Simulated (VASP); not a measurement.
# ScAl3 (Pm-3m) in VASP: further runs

The runs below take ScAl3 through relaxation of cell and atoms, single point, with PBEsol.

All numbers are computed with VASP 6.6.1; they aren't measurements. Logs are shortened: lines on timing, memory, paths and dates and some standing lists are left out, and cuts for length are marked.

## 1. The cell of the first run

The structure is cubic, space group Pm-3m (No. 221). The conventional cell has a = 3.941 Å, b = 3.941 Å, c = 3.941 Å, α = 90.00°, β = 90.00°, γ = 90.00°. Within 3.7 Å of Sc (site symmetry m-3m) lie 12 Al at 2.79 Å. Within 3.7 Å of Al (site symmetry 4/mmm) lie 4 Sc at 2.79 Å and 8 Al at 2.79 Å.

## 2. Relaxation of cell and atoms, PBEsol, target pressure 22 GPa, at which the enthalpy is minimised

INCAR

```
SYSTEM = ScAl3
PREC = Accurate
ENCUT = 600
EDIFF = 1E-6
ISMEAR = -1
SIGMA = 0.15
LREAL = .False.
LASPH = .True.
NELM = 60
ALGO = Fast
ISIF = 3
LWAVE = .False.
LCHARG = .False.
GGA = PS
IBRION = 2
NSW = 80
EDIFFG = -0.001
PSTRESS = 220.0
```

KPOINTS

```
Automatic mesh
0
Gamma
  10 10 10
  0 0 0
```

POSCAR

```
ScAl3
1.0
    3.9414167322      0.0000000000      0.0000000000
    0.0000000000      3.9414167322      0.0000000000
    0.0000000000      0.0000000000      3.9414167322
Sc Al
1 3
Direct
    0.0000000000      0.0000000000      0.0000000000
    0.5000000000      0.0000000000      0.5000000000
    0.0000000000      0.5000000000      0.5000000000
    0.5000000000      0.5000000000      0.0000000000
```

Potentials or basis: VASP PAW PBE potentials, release 64 (Sc_sv, Al).

Launch:

```sh
cat potpaw_PBE.64/Sc_sv/POTCAR potpaw_PBE.64/Al/POTCAR > POTCAR
mpirun -np 1 vasp_std > vasp.out
```

OUTCAR:

```text
SYSTEM = ScAl3
   PREC = Accurate
   ENCUT = 600
   EDIFF = 1E-6
   ISMEAR = -1
   LREAL = .False.
   LASPH = .True.
   NELM = 60
   ISIF = 3
   GGA = PS
   IBRION = 2
   NSW = 80
   EDIFFG = -0.001
   PSTRESS = 220.0

 ion  position               nearest neighbor table
   1  0.000  0.000  0.000-   2 2.79   3 2.79   4 2.79   2 2.79   3 2.79   3 2.79   4 2.79   3 2.79
                             2 2.79   4 2.79   2 2.79   4 2.79
   2  0.500  0.000  0.500-   1 2.79   3 2.79   4 2.79   1 2.79   4 2.79   3 2.79   4 2.79   4 2.79
                             1 2.79   3 2.79   1 2.79   3 2.79
   3  0.000  0.500  0.500-   1 2.79   2 2.79   4 2.79   1 2.79   4 2.79   1 2.79   2 2.79   1 2.79
                             2 2.79   4 2.79   4 2.79   2 2.79
   4  0.500  0.500  0.000-   1 2.79   2 2.79   3 2.79   2 2.79   3 2.79   1 2.79   2 2.79   2 2.79
                             1 2.79   3 2.79   3 2.79   1 2.79

  LATTYP: Found a simple cubic cell.
 ALAT       =     3.9414167322

  Lattice vectors:

 A1 = (   3.9414167322,   0.0000000000,   0.0000000000)
 A2 = (   0.0000000000,   3.9414167322,   0.0000000000)
 A3 = (   0.0000000000,   0.0000000000,   3.9414167322)

Analysis of symmetry for initial positions (statically):
=====================================================================
 Subroutine PRICEL returns:
 Original cell was already a primitive cell.

 Routine SETGRP: Setting up the symmetry group for a
 simple cubic supercell.

 Subroutine GETGRP returns: Found 48 space group operations
 (whereof 48 operations were pure point group operations)
 out of a pool of 48 trial point group operations.

The static configuration has the point symmetry O_h .

Analysis of symmetry for dynamics (positions and initial velocities):
=====================================================================
 Subroutine PRICEL returns:
 Original cell was already a primitive cell.

 Routine SETGRP: Setting up the symmetry group for a
 simple cubic supercell.

 Subroutine GETGRP returns: Found 48 space group operations
 (whereof 48 operations were pure point group operations)
 out of a pool of 48 trial point group operations.

The dynamic configuration has the point symmetry O_h .

 Subroutine INISYM returns: Found 48 space group operations
 (whereof 48 operations are pure point group operations),
 and found     1 'primitive' translations

----------------------------------------------------------------------------------------

                                     Primitive cell

  volume of cell :      61.2290

  direct lattice vectors                    reciprocal lattice vectors
     3.941416732  0.000000000  0.000000000     0.253715876  0.000000000  0.000000000
     0.000000000  3.941416732  0.000000000     0.000000000  0.253715876  0.000000000
     0.000000000  0.000000000  3.941416732     0.000000000  0.000000000  0.253715876

  length of vectors
     3.941416732  3.941416732  3.941416732     0.253715876  0.253715876  0.253715876

  position of ions in fractional coordinates (direct lattice)
     0.000000000  0.000000000  0.000000000
     0.500000000  0.000000000  0.500000000
     0.000000000  0.500000000  0.500000000
     0.500000000  0.500000000  0.000000000

  ion indices of the primitive-cell ions
   primitive index   ion index
                 1           1
                 2           2
                 3           3
                 4           4

----------------------------------------------------------------------------------------

 KPOINTS: Automatic mesh

Automatic generation of k-mesh.
 Grid dimensions read from file:
 generate k-points for:   10   10   10

 Generating k-lattice:

  Cartesian coordinates                     Fractional coordinates (reciprocal lattice)
     0.025371588  0.000000000  0.000000000     0.100000000  0.000000000  0.000000000
     0.000000000  0.025371588  0.000000000     0.000000000  0.100000000  0.000000000
     0.000000000  0.000000000  0.025371588     0.000000000  0.000000000  0.100000000

  Length of vectors
[... 43 lines left out ...]
     0.000000000  3.941416732  0.000000000     0.000000000  0.253715876  0.000000000
     0.000000000  0.000000000  3.941416732     0.000000000  0.000000000  0.253715876
[... 130 lines left out ...]
  FREE ENERGIE OF THE ION-ELECTRON SYSTEM (eV)
  ---------------------------------------------------
  free  energy   TOTEN  =       -20.1764300475 eV

  energy  without entropy=      -20.0948500080  energy(sigma->0) =      -20.13564003

  enthalpy is  TOTEN    =       -12.3451158951 eV   P V=        7.8313141525

--------------------------------------- Ionic step        5  -------------------------------------------

 number of electron      20.0000002 magnetization

 Free energy of the ion-electron system (eV)
  ---------------------------------------------------
  ext. energy  EPLUGINS =         0.00000000
  ---------------------------------------------------
  free energy    TOTEN  =       -20.17795780 eV

  energy without entropy =      -20.09636342  energy(sigma->0) =      -20.13716061

 E-fermi :   8.9199     XC(G=0): -11.2264

 val. band max:        8.8638069497   @ k =   0.3000   0.0000   0.0000
 cond. band min:       8.9599149002   @ k =   0.5000   0.3000   0.2000
 fundamental gap:      0.0961079506
 Fermi energy:         8.9199341658

 k-point     1 :       0.0000    0.0000    0.0000
  band No.  band energies     occupation
      1     -39.2080      2.00000
      2     -18.0883      2.00000
      3     -18.0883      2.00000
      4     -18.0883      2.00000
      5      -2.0509      2.00000
      6       6.0267      2.00000
      7       6.0267      2.00000
      8       7.0844      1.99999
      9       7.0844      1.99999
     10       7.0844      1.99999
     11      10.1103      0.00072
     12      10.2850      0.00022
     13      10.2850      0.00022
     14      10.2850      0.00022

 k-point     2 :       0.1000    0.0000    0.0000
  band No.  band energies     occupation
      1     -39.2077      2.00000
      2     -18.0957      2.00000
      3     -18.0877      2.00000
      4     -18.0877      2.00000
      5      -1.9436      2.00000
      6       5.2905      2.00000
      7       6.0981      2.00000
      8       7.0734      1.99999
      9       7.0734      1.99999
     10       7.5098      1.99983
[... 362 lines left out ...]
 k-point    24 :       0.3000    0.1000    0.1000
  band No.  band energies     occupation
      1     -39.2049      2.00000
      2     -18.1370      2.00000
      3     -18.0914      2.00000
      4     -18.0904      2.00000
      5      -0.9155      2.00000
      6       2.9992      2.00000
      7       5.7592      2.00000
      8       6.3359      2.00000
      9       7.4491      1.99989
     10       9.1538      0.34747
     11       9.5763      0.02484
     12      10.2688      0.00025
     13      11.1565      0.00000
     14      12.2989      0.00000

 [... further k-points ...]
[... 5 lines left out ...]
  --------------------------------------------------------------------------------------
  -------------------------------------------------------------------------------------
  Total        7.8320286      7.8320286      7.8320286      0.0000000      0.0000000     -0.0000000
  in kB      219.9771954    219.9771954    219.9771954      0.0000000      0.0000000     -0.0000000
  external PRESSURE =      -0.0228046 kB  Pullay stress =     220.0000000 kB

 VOLUME and BASIS-vectors are now :
 -----------------------------------------------------------------------------
  energy-cutoff  :      600.00
  volume of cell :       57.04
      direct lattice vectors                 reciprocal lattice vectors
     3.849482913  0.000000000  0.000000000     0.259775150  0.000000000 -0.000000000
    -0.000000000  3.849482913  0.000000000    -0.000000000  0.259775150  0.000000000
     0.000000000 -0.000000000  3.849482913    -0.000000000 -0.000000000  0.259775150

 POSITION                                       TOTAL-FORCE (eV/Angst)
 -----------------------------------------------------------------------------------
      3.84948      3.84948      0.00000         0.000000     -0.000000      0.000000
      1.92474     -0.00000      1.92474        -0.000000      0.000000      0.000000
     -0.00000      1.92474      1.92474        -0.000000      0.000000      0.000000
      1.92474      1.92474      0.00000        -0.000000      0.000000      0.000000
 -----------------------------------------------------------------------------------
    total drift:                                0.000000     -0.000000     -0.000000

  FREE ENERGIE OF THE ION-ELECTRON SYSTEM (eV)
  ---------------------------------------------------
  free  energy   TOTEN  =       -20.1779578014 eV

  energy  without entropy=      -20.0963634159  energy(sigma->0) =      -20.13716061

  enthalpy is  TOTEN    =       -12.3451172318 eV   P V=        7.8328405696

 reached required accuracy - stopping structural energy minimisation
```

Run time: 3.7 min. Hardware: 1 thread of AMD EPYC 7R43 (Zen 3), shared host; peak memory 0.19 GiB.

Results:

* Free energy: -20.1780 eV
* Relaxed volume: 14.26 Å³/atom
* Relaxed cell: a = 3.849 Å, b = 3.849 Å, c = 3.849 Å, α = 90.00°, β = 90.00°, γ = 90.00°
* Space group after relaxing (to 0.1 Å): Pm-3m (No. 221)
* Energy change on relaxing (the run minimises the enthalpy): +106.6 meV/atom
* Ionic steps: 5
* Pressure after relaxing: 22.0 GPa
* Band gap on the k mesh: zero (bands 10 and 11 overlap by 4.39 eV)

The path:
```
step  energy change (eV)  largest force (eV/Å)  pressure (GPa)  volume (Å³)
   1              0.0000                0.0000           11.21        61.23
   2              1.2584                0.0000           38.21        52.54
   3              0.4169                0.0000           21.81        57.11
   4              0.4279                0.0000           22.02        57.03
   5              0.4263                0.0000           22.00        57.04
```

Final structure:
```cif
data_structure
_symmetry_space_group_name_H-M 'P 1'
_symmetry_Int_Tables_number 1
_cell_length_a 3.8495
_cell_length_b 3.8495
_cell_length_c 3.8495
_cell_angle_alpha 90.000
_cell_angle_beta 90.000
_cell_angle_gamma 90.000
_cell_volume 57.04
loop_
_atom_site_label
_atom_site_type_symbol
_atom_site_fract_x
_atom_site_fract_y
_atom_site_fract_z
_atom_site_occupancy
Sc1 Sc 0.00000 0.00000 0.00000 1
Al1 Al 0.50000 0.00000 0.50000 1
Al2 Al 0.00000 0.50000 0.50000 1
Al3 Al 0.50000 0.50000 0.00000 1
```

Levels at points of the mesh, in eV from the Fermi level:
```
           k point  band 7  band 8  band 9  band 10  band 11  band 12  band 13  band 14
(0.00, 0.00, 0.00)   -2.89   -1.84   -1.84    -1.84     1.19     1.37     1.37     1.37
(0.50, 0.00, 0.00)   -2.00   -2.00   -1.89     1.33     1.33     1.37     1.83     1.99
(0.50, 0.50, 0.00)   -5.85   -4.79   -0.67    -0.67     1.26     1.57     2.47     2.99
(0.50, 0.50, 0.50)   -5.10   -5.10   -3.05    -3.05    -3.05     1.43     3.09     3.09
```

Caveat: the cell is relaxed towards a set pressure, so the run minimises the enthalpy, not the energy; the PAW data sets were made with another functional, which shifts forces and pressure a little.

## 3. Single point, PBEsol (equal strain along all axes, cell held: -2.0 %)

INCAR

```
PREC = Accurate
ENCUT = 520
EDIFF = 1E-7
ISMEAR = 0
SIGMA = 0.1
LREAL = F
LASPH = T
NELM = 100
ALGO = Fast
ISIF = 2
LWAVE = F
LCHARG = F
GGA = PS
NBANDS = 18
```

KPOINTS

```
Automatic mesh
0
Gamma
  14 14 14
```

POSCAR

```
ScAl3
1.0
    3.9898726429      0.0000000000      0.0000000000
    0.0000000000      3.9898726429      0.0000000000
    0.0000000000      0.0000000000      3.9898726429
Sc Al
1 3
Direct
    0.0000000000      0.0000000000      0.0000000000
    0.5000000000      0.0000000000      0.5000000000
    0.0000000000      0.5000000000      0.5000000000
    0.5000000000      0.5000000000      0.0000000000
```

Potentials or basis: VASP PAW PBE potentials, release 64 (Sc_sv, Al).

Launch:

```sh
cat potpaw_PBE.64/Sc_sv/POTCAR potpaw_PBE.64/Al/POTCAR > POTCAR
mpirun -np 1 vasp_std > vasp.out
```

Run time: 93 s. Hardware: 1 thread of Intel Xeon 6975P-C (Granite Rapids), shared host; peak memory 0.25 GiB.

The run converged. Its results:

```
Free energy            : -20.6889 eV
Pressure               : 6.5 GPa
Band gap on the k mesh : zero (bands 10 and 11 overlap by 4.13 eV)
```

Levels at points of the mesh, in eV from the Fermi level:
| k point | band 7 | band 8 | band 9 | band 10 | band 11 | band 12 | band 13 | band 14 |
| --- | --- | --- | --- | --- | --- | --- | --- | --- |
| (0.00, 0.00, 0.00) | -2.74 | -1.85 | -1.85 | -1.85 | 1.19 | 1.31 | 1.31 | 1.31 |
| (0.50, 0.00, 0.00) | -1.84 | -1.84 | -1.66 | 1.11 | 1.11 | 1.29 | 1.33 | 1.70 |
| (0.50, 0.50, 0.00) | -5.74 | -4.56 | -0.61 | -0.61 | 1.21 | 1.43 | 2.20 | 2.67 |
| (0.50, 0.50, 0.50) | -4.93 | -4.76 | -3.03 | -3.03 | -3.03 | 1.09 | 2.78 | 2.78 |

Caveat: the cell differs from its parent crystal (equal strain along all axes, cell held: -2.0 %); the cell stands under pressure; the PAW data sets were made with another functional, which shifts forces and pressure a little.

## 4. Single point, PBEsol

This run uses another cell than the first one, of 16.87 Å³/atom.

INCAR

```
SYSTEM = ScAl3
PREC = Accurate
ENCUT = 520
EDIFF = 1E-6
ISMEAR = 0
SIGMA = 0.1
LREAL = .False.
LASPH = .True.
NELM = 60
ALGO = Fast
ISIF = 2
LWAVE = .False.
LCHARG = .False.
GGA = PS
NBANDS = 18
```

KPOINTS

```
regular mesh
0
Gamma
  14 14 14
  0 0 0
```

POSCAR

```
ScAl3
1.0
    4.0712986153      0.0000000000      0.0000000000
    0.0000000000      4.0712986153      0.0000000000
    0.0000000000      0.0000000000      4.0712986153
Sc Al
1 3
Direct
    0.0000000000      0.0000000000      0.0000000000
    0.5000000000      0.0000000000      0.5000000000
    0.0000000000      0.5000000000      0.5000000000
    0.5000000000      0.5000000000      0.0000000000
```

Launch:

```sh
cat potpaw_PBE.64/Sc_sv/POTCAR potpaw_PBE.64/Al/POTCAR > POTCAR
mpirun -np 1 vasp_std > vasp.out
```

Wall time 63 s (1 thread of Intel Xeon 6975P-C (Granite Rapids), shared host); peak memory 0.26 GiB.

It converged, with:

- Free energy: -20.7682 eV
- Pressure: 0.1 GPa
- Band gap on the k mesh: zero (bands 10 and 11 overlap by 3.95 eV)

Levels at points of the mesh, in eV from the Fermi level:
```csv
k point,band 8,band 9,band 10,band 11,band 12,band 13
"(0.00, 0.00, 0.00)",-1.82,-1.82,-1.82,1.20,1.29,1.29
"(0.50, 0.00, 0.00)",-1.75,-1.53,0.93,1.01,1.01,1.33
"(0.50, 0.50, 0.00)",-4.41,-0.57,-0.57,1.20,1.36,2.07
"(0.50, 0.50, 0.50)",-4.54,-2.98,-2.98,-2.98,0.93,2.62
```

Caveat: the PAW data sets were made with another functional, which shifts forces and pressure a little.

## 5. Single point, PBEsol (equal strain along all axes, cell held: +2.0 %)

INCAR

```
SYSTEM = ScAl3
ALGO     = Fast           ! electronic algorithm
EDIFF    = 1E-6           ! SCF threshold, eV
ENCUT    = 520            ! plane-wave cutoff, eV
GGA      = PS             ! functional
ISIF     = 2              ! what is computed and relaxed
ISMEAR   = 0              ! smearing method
LASPH    = .TRUE.         ! aspherical terms in the spheres
LCHARG   = .FALSE.        ! write CHGCAR
LREAL    = .FALSE.        ! projectors in reciprocal space
LWAVE    = .FALSE.        ! write WAVECAR
NBANDS   = 18             ! bands
NELM     = 80             ! most SCF steps
PREC     = Accurate       ! precision mode
SIGMA    = 0.1            ! smearing width, eV
```

KPOINTS

```
k-points
0
G
  14 14 14
  0 0 0
```

POSCAR

```
ScAl3
1.0
    4.1527245876      0.0000000000      0.0000000000
    0.0000000000      4.1527245876      0.0000000000
    0.0000000000      0.0000000000      4.1527245876
Sc Al
1 3
Direct
    0.0000000000      0.0000000000      0.0000000000
    0.5000000000      0.0000000000      0.5000000000
    0.0000000000      0.5000000000      0.5000000000
    0.5000000000      0.5000000000      0.0000000000
```

Launch:

```sh
cat potpaw_PBE.64/Sc_sv/POTCAR potpaw_PBE.64/Al/POTCAR > POTCAR
mpirun -np 1 vasp_std > vasp.out
```

Wall time 50 s (1 thread of Intel Xeon 6975P-C (Granite Rapids), shared host); peak memory 0.28 GiB.

It converged, with:

```
Free energy            : -20.7071 eV
Pressure               : -4.8 GPa
Band gap on the k mesh : zero (bands 10 and 11 overlap by 3.70 eV)
```

Levels at points of the mesh, in eV from the Fermi level:
```csv
k point,band 8,band 9,band 10,band 11,band 12,band 13
"(0.00, 0.00, 0.00)",-1.79,-1.79,-1.79,1.22,1.26,1.26
"(0.50, 0.00, 0.00)",-1.65,-1.40,0.61,0.94,0.94,1.33
"(0.50, 0.50, 0.00)",-4.26,-0.52,-0.52,1.19,1.30,1.95
"(0.50, 0.50, 0.50)",-4.32,-2.91,-2.91,-2.91,0.79,2.46
```

Caveat: the cell differs from its parent crystal (equal strain along all axes, cell held: +2.0 %); the cell stands under tension; the PAW data sets were made with another functional, which shifts forces and pressure a little.

## 6. Single point, PBEsol (equal strain along all axes, cell held: +4.0 %)

INCAR

```
  PREC = Accurate
  ENCUT = 520
  EDIFF = 1E-7
  ISMEAR = 0
  SIGMA = 0.1
  LREAL = False
  LASPH = True
  NELM = 100
  ALGO = Fast
  ISIF = 2
  LWAVE = False
  LCHARG = True
  GGA = PS
  LELF = True
  LVHAR = True
  NBANDS = 18
```

KPOINTS

```
Automatic mesh
0
Gamma
  14 14 14
```

POSCAR

```
ScAl3
1.0
    4.2341505599      0.0000000000      0.0000000000
    0.0000000000      4.2341505599      0.0000000000
    0.0000000000      0.0000000000      4.2341505599
Sc Al
1 3
Direct
    0.0000000000      0.0000000000      0.0000000000
    0.5000000000      0.0000000000      0.5000000000
    0.0000000000      0.5000000000      0.5000000000
    0.5000000000      0.5000000000      0.0000000000
```

Potentials or basis: VASP PAW PBE potentials, release 64 (Sc_sv, Al).

Launch:

```sh
cat potpaw_PBE.64/Sc_sv/POTCAR potpaw_PBE.64/Al/POTCAR > POTCAR
mpirun -np 1 vasp_std > vasp.out
```

It took 60 s on 1 thread of Intel Xeon 6975P-C (Granite Rapids), shared host; peak memory 0.28 GiB.

It converged, with:

```yaml
Free_energy: -20.5301 eV
Pressure: -8.4 GPa
Band_gap_on_the_k_mesh: zero (bands 10 and 11 overlap by 3.40 eV)
```

Levels at points of the mesh, in eV from the Fermi level:
| k point | band 8 | band 9 | band 10 | band 11 | band 12 | band 13 |
| --- | --- | --- | --- | --- | --- | --- |
| (0.00, 0.00, 0.00) | -1.73 | -1.73 | -1.73 | 1.22 | 1.22 | 1.22 |
| (0.50, 0.00, 0.00) | -1.55 | -1.28 | 0.32 | 0.88 | 0.88 | 1.35 |
| (0.50, 0.50, 0.00) | -4.11 | -0.47 | -0.47 | 1.19 | 1.24 | 1.84 |
| (0.50, 0.50, 0.50) | -4.09 | -2.82 | -2.82 | -2.82 | 0.68 | 2.32 |

Caveat: the cell differs from its parent crystal (equal strain along all axes, cell held: +4.0 %); the cell stands under tension; the PAW data sets were made with another functional, which shifts forces and pressure a little.

## 7. Summary

| task | cell | k mesh | cutoff (eV) | smearing | gap on the mesh (eV) | pressure (GPa) |
| --- | --- | --- | --- | --- | --- | --- |
| relaxation of cell and atoms | relaxed to 22 GPa from a = 3.941 Å, 4 atoms | 10 × 10 × 10 | 600 | fermi-dirac 0.15 eV | none | 22.0 |
| single point | a = 3.990 Å, 4 atoms | 14 × 14 × 14 | 520 | gaussian 0.1 eV | none | 6.5 |
| single point | a = 4.071 Å, 4 atoms | 14 × 14 × 14 | 520 | gaussian 0.1 eV | none | 0.1 |
| single point | a = 4.153 Å, 4 atoms | 14 × 14 × 14 | 520 | gaussian 0.1 eV | none | -4.8 |
| single point | a = 4.234 Å, 4 atoms | 14 × 14 × 14 | 520 | gaussian 0.1 eV | none | -8.4 |

Alike in all rows: level PBEsol; potentials or basis VASP PAW PBE potentials, release 64 (Sc_sv, Al); no spin polarisation.

Caveats: the PAW data sets were made with another functional, which shifts forces and pressure a little; the cell stands under tension (at least some runs); the cell is relaxed towards a set pressure, so the run minimises the enthalpy, not the energy (at least some runs); the cell stands under pressure (at least some runs).

Total energies depend on the potentials used, so only differences within one code and one set of settings carry meaning.

The gap in the log of VASP goes by the Fermi energy; the results here count the filled bands.